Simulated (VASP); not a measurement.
# BaTiO3 (P1) in VASP: a series of runs, part 2 of 2

VASP 6.6.1. Earlier steps stand in the parts before.

## (4) Single point, PBE

The input, INCAR:

```
SYSTEM = BaTiO3
PREC = Accurate
ENCUT = 520
EDIFF = 1E-7
ISMEAR = -1
SIGMA = 0.05
LREAL = .FALSE.
LASPH = .TRUE.
NELM = 100
ALGO = Normal
ISIF = 2
LWAVE = .FALSE.
LCHARG = .FALSE.
GGA = PE
NBANDS = 28
```

The input, KPOINTS:

```
Automatic mesh
0
G
  5 5 5
  0 0 0
```

The input, POSCAR:

```
BaTiO3
1.0
    2.8276681600      1.6325549700      2.3177316100
   -2.8276681600      1.6325549700      2.3177316100
    0.0000000000     -3.2651099400      2.3177316100
Ba Ti O
1 1 3
Direct
    0.0334731600      0.9884685300      0.0018377600
    0.5061032600      0.5274847800      0.5372321600
    0.4862471500      0.4971470800      0.9711514600
    0.4740898700      0.9864150100      0.4720123700
    0.9787865600      0.4791845900      0.4964662400
```

Potentials or basis: VASP PAW PBE potentials, release 64 (Ba_sv, Ti_sv, O).

Launch:

```console
cat potpaw_PBE.64/Ba_sv/POTCAR potpaw_PBE.64/Ti_sv/POTCAR potpaw_PBE.64/O/POTCAR > POTCAR
mpirun -np 1 vasp_std > vasp.out
```

OUTCAR:

```text
SYSTEM = BaTiO3
   PREC = Accurate
   ENCUT = 520
   EDIFF = 1E-7
   ISMEAR = -1
   LREAL = .FALSE.
   LASPH = .TRUE.
   NELM = 100
   ISIF = 2
   GGA = PE

 ion  position               nearest neighbor table
   1  0.033  0.988  0.002-   4 2.58   3 2.67   3 2.73   4 2.76   5 2.80   5 2.83   5 2.85   5 2.89
                             4 2.92   3 2.95   3 2.99   4 3.09   2 3.23   2 3.37   2 3.40   2 3.42
   2  0.506  0.527  0.537-   3 1.74   4 1.86   5 1.91   5 2.13   4 2.19   3 2.27   1 3.23   1 3.37
                             1 3.40   1 3.42   1 3.53   1 3.54   1 3.59   1 3.70
[... 952 lines left out ...]
  -------------------------------------------------------------------------------------
  Total        3.6714662      5.4138702      4.5913262      0.0342265     -1.8869207     -0.1069790
  in kB       91.6303770    135.1163081    114.5877209      0.8542049    -47.0927002     -2.6699220
  external PRESSURE =     113.7781353 kB  Pullay stress =       0.0000000 kB

 VOLUME and BASIS-vectors are now :
 -----------------------------------------------------------------------------
  energy-cutoff  :      520.00
  volume of cell :       64.20
      direct lattice vectors                 reciprocal lattice vectors
     2.827668160  1.632554970  2.317731610     0.176824143  0.102089467  0.143818780
    -2.827668160  1.632554970  2.317731610    -0.176824143  0.102089467  0.143818780
     0.000000000 -3.265109940  2.317731610     0.000000000 -0.204178934  0.143818780

 POSITION                                       TOTAL-FORCE (eV/Angst)
 -----------------------------------------------------------------------------------
     -2.70041      1.66238      2.37285        -1.277560     -0.404356     -0.271117
     -0.06046     -0.06673      3.64074         0.930282      1.536774     -1.470984
     -0.03082     -1.56547      4.53011         0.163783     -1.248033      0.919610
     -1.44869      0.84318      4.47906         0.309407     -0.178056      0.620094
      1.41271      0.75920      4.52986        -0.125912      0.293670      0.202399
 -----------------------------------------------------------------------------------
    total drift:                                0.000191     -0.000450      0.000256

  FREE ENERGIE OF THE ION-ELECTRON SYSTEM (eV)
  ---------------------------------------------------
  free  energy   TOTEN  =       -39.7239913608 eV

  energy  without entropy=      -39.7239913608  energy(sigma->0) =      -39.72399136
```

OSZICAR:

```text
N       E                     dE             d eps       ncg     rms          rms(c)
DAV:   1     0.436709736543E+03    0.43671E+03   -0.20831E+04  3528   0.155E+03
DAV:   2    -0.262946818454E+01   -0.43934E+03   -0.41783E+03  3996   0.427E+02
DAV:   3    -0.478287702073E+02   -0.45199E+02   -0.44812E+02  4928   0.135E+02
DAV:   4    -0.499232465299E+02   -0.20945E+01   -0.20899E+01  5380   0.254E+01
DAV:   5    -0.499778940161E+02   -0.54647E-01   -0.54641E-01  4764   0.327E+00    0.253E+01
DAV:   6    -0.399392295126E+02    0.10039E+02   -0.53784E+01  5356   0.710E+01    0.106E+01
DAV:   7    -0.398944048337E+02    0.44825E-01   -0.11713E+01  4808   0.266E+01    0.808E+00
DAV:   8    -0.397059589929E+02    0.18845E+00   -0.64476E-01  4384   0.830E+00    0.372E+00
DAV:   9    -0.397457788411E+02   -0.39820E-01   -0.29866E-01  5288   0.471E+00    0.150E+00
DAV:  10    -0.397258427396E+02    0.19936E-01   -0.12154E-01  4132   0.381E+00    0.444E-01
DAV:  11    -0.397239963290E+02    0.18464E-02   -0.97756E-03  4696   0.642E-01    0.783E-02
DAV:  12    -0.397239944545E+02    0.18745E-05   -0.51015E-04  4016   0.162E-01    0.501E-02
DAV:  13    -0.397239836873E+02    0.10767E-04   -0.16547E-04  4344   0.135E-01    0.170E-02
DAV:  14    -0.397239932062E+02   -0.95189E-05   -0.49753E-05  5172   0.502E-02    0.126E-02
DAV:  15    -0.397239924121E+02    0.79408E-06   -0.21821E-05  4860   0.445E-02    0.112E-02
DAV:  16    -0.397239913282E+02    0.10839E-05   -0.45765E-06  4504   0.226E-02    0.132E-03
DAV:  17    -0.397239913608E+02   -0.32632E-07   -0.26887E-07  3640   0.423E-03
   1 F= -.39723991E+02 E0= -.39723991E+02  d E =-.244477E-10
```

stdout:

```text
POSCAR found type information on POSCAR BaTiO
 POSCAR found :  3 types and       5 ions
 scaLAPACK will be used
 LDA part: xc-table for (Slater+PW92), standard interpolation
 POSCAR, INCAR and KPOINTS ok, starting setup
 FFT: planning ... GRIDC
 FFT: planning ... GRID_SOFT
 FFT: planning ... GRID
 WAVECAR not read
 entering main loop
```

It took 72 s on 1 thread of Intel Xeon Platinum 8559C (Emerald Rapids), shared host; peak memory 0.25 GiB.

What came out:

```
Free energy            : -39.7240 eV
Pressure               : 11.4 GPa
Largest force          : 2.322 eV/Å
Band gap on the k mesh : 2.82 eV (least direct gap 3.30 eV)
```

Forces in eV/Å, atoms in the order of the input:
```
Ba  -1.278 -0.404 -0.271
Ti   0.930  1.537 -1.471
O    0.164 -1.248  0.920
O    0.309 -0.178  0.620
O   -0.126  0.294  0.202
```

Caveat: the cell stands under pressure; spin-orbit coupling is left out, which moves the levels of the heavy elements; forces of over 1 eV/Å act on the atoms, so gaps and moduli don't describe the material at rest. A k mesh can miss the band edges.

## (5) Relaxation of cell and atoms, LDA

The input, INCAR:

```
  ALGO = Normal
  EDIFF = 1E-7
  EDIFFG = -0.01
  ENCUT = 600
  GGA = CA
  GGA_COMPAT = F
  IBRION = 2
  ISIF = 3
  ISMEAR = -1
  LASPH = T
  LCHARG = F
  LREAL = F
  LWAVE = F
  NELM = 120
  NELMIN = 4
  NSW = 60
  PREC = Accurate
  SIGMA = 0.05
```

The input, KPOINTS:

```
k-points
0
Gamma
  7 7 7
```

POSCAR is that of step 4.

Potentials or basis: VASP PAW LDA potentials, release 64 (Ba_sv, Ti_sv, O).

Launch:

```console
cat potpaw_LDA.64/Ba_sv/POTCAR potpaw_LDA.64/Ti_sv/POTCAR potpaw_LDA.64/O/POTCAR > POTCAR
mpirun -np 1 vasp_std > vasp.out
```

Run time: 51 min. Hardware: 1 thread of Oxide Virtual Turin-like, shared host; peak memory 0.4 GiB.

The run converged. Its results:

```
Free energy                           : -44.1772 eV
Relaxed volume                        : 12.42 Å³/atom
Relaxed cell                          : a = 3.964 Å, b = 3.951 Å, c = 3.965 Å, α = 89.95°, β = 89.92°, γ = 89.95°
Space group after relaxing (to 0.1 Å) : R3m (No. 160)
Energy gained by relaxing             : 54.4 meV/atom
Ionic steps                           : 18
Pressure after relaxing               : 0.0 GPa
Largest force after relaxing          : 0.008 eV/Å
Band gap on the k mesh                : 2.09 eV (least direct gap 2.26 eV)
```

Forces on the atoms (eV/Å):
```
Ba  -0.003  0.002 -0.001
Ti  -0.008  0.003 -0.001
O    0.003 -0.003  0.004
O    0.003  0.000  0.001
O    0.005 -0.003 -0.002
```

Step by step:
```tsv
step	energy change (eV)	largest force (eV/Å)	pressure (GPa)	volume (Å³)
1	0.0000	2.1950	0.46	64.20
2	-0.1565	0.5799	-4.80	64.51
3	-0.1639	0.7187	-4.10	64.44
4	-0.2269	0.4358	3.30	61.65
5	-0.2283	0.4209	2.25	62.00
6	-0.2654	0.1516	0.56	62.17
7	-0.2659	0.1699	0.37	62.20
8	-0.2691	0.0913	-0.60	62.44
9	-0.2692	0.0797	-0.80	62.49
10	-0.2708	0.0646	0.12	62.15
11	-0.2708	0.0643	0.12	62.16
12	-0.2714	0.0415	0.07	62.15
13	-0.2716	0.0355	0.02	62.14
14	-0.2717	0.0155	-0.08	62.16
15	-0.2717	0.0082	-0.15	62.17
16	-0.2718	0.0143	0.15	62.06
17	-0.2718	0.0104	0.01	62.11
18	-0.2718	0.0083	0.01	62.10
```

Final structure:
```
CELL_PARAMETERS angstrom
2.80189 1.61701 2.29129
-2.79246 1.61226 2.28312
0.00078 -3.23561 2.29188
ATOMIC_POSITIONS crystal
Ba 0.00043 0.99888 0.00050
Ti 0.51016 0.50608 0.51028
O 0.49123 0.49234 0.98587
O 0.49082 0.98884 0.49083
O 0.98606 0.49255 0.49122
```

Levels at points of the mesh, in eV from the valence-band top:
```
           k point  band 18  band 19  band 20  band 21  band 22  band 23
(0.00, 0.00, 0.00)    -0.28    -0.19    -0.18     2.09     2.14     2.22
```

Caveat: spin-orbit coupling is left out, which moves the levels of the heavy elements.

## (6) Summary

| task | level | potentials or basis | U | cell | k mesh | cutoff (eV) | gap on the mesh (eV) | pressure (GPa) | relaxed volume (Å³/atom) | largest force (eV/Å) |
| --- | --- | --- | --- | --- | --- | --- | --- | --- | --- | --- |
| single point | r2SCAN+U | VASP PAW PBE potentials, release 64 (Ba_sv, Ti_sv, O) | Ti d U = 5.0 eV | as given | 7 × 7 × 7 | 520 | 3.77 | 13.7 | - | 4.03 |
| relaxation of cell and atoms | BLYP+D3(BJ) | VASP PAW PBE potentials, release 64 (Ba_sv, Ti_sv, O) | - | relaxed | 7 × 7 × 7 | 600 | 2.35 | 0.0 | 13.20 | 0.01 |
| single point | PBE | VASP PAW PBE potentials, release 64 (Ba_sv, Ti_sv, O) | - | as given | 5 × 5 × 5 | 520 | 2.82 | 11.4 | - | 2.32 |
| relaxation of cell and atoms | LDA | VASP PAW LDA potentials, release 64 (Ba_sv, Ti_sv, O) | - | relaxed | 7 × 7 × 7 | 600 | 2.09 | 0.0 | 12.42 | 0.01 |

Alike in all rows: no spin polarisation; smearing fermi-dirac 0.05 eV.

Caveats: spin-orbit coupling is left out, which moves the levels of the heavy elements; the PAW data sets were made with another functional, which shifts forces and pressure a little (at least some runs); the stress differs along the axes, from 11 to 17 GPa (at least some runs); the cell stands under pressure (at least some runs); forces of over 1 eV/Å act on the atoms, so gaps and moduli don't describe the material at rest (at least some runs).

Absolute energies hang on the potentials; compare differences alone.
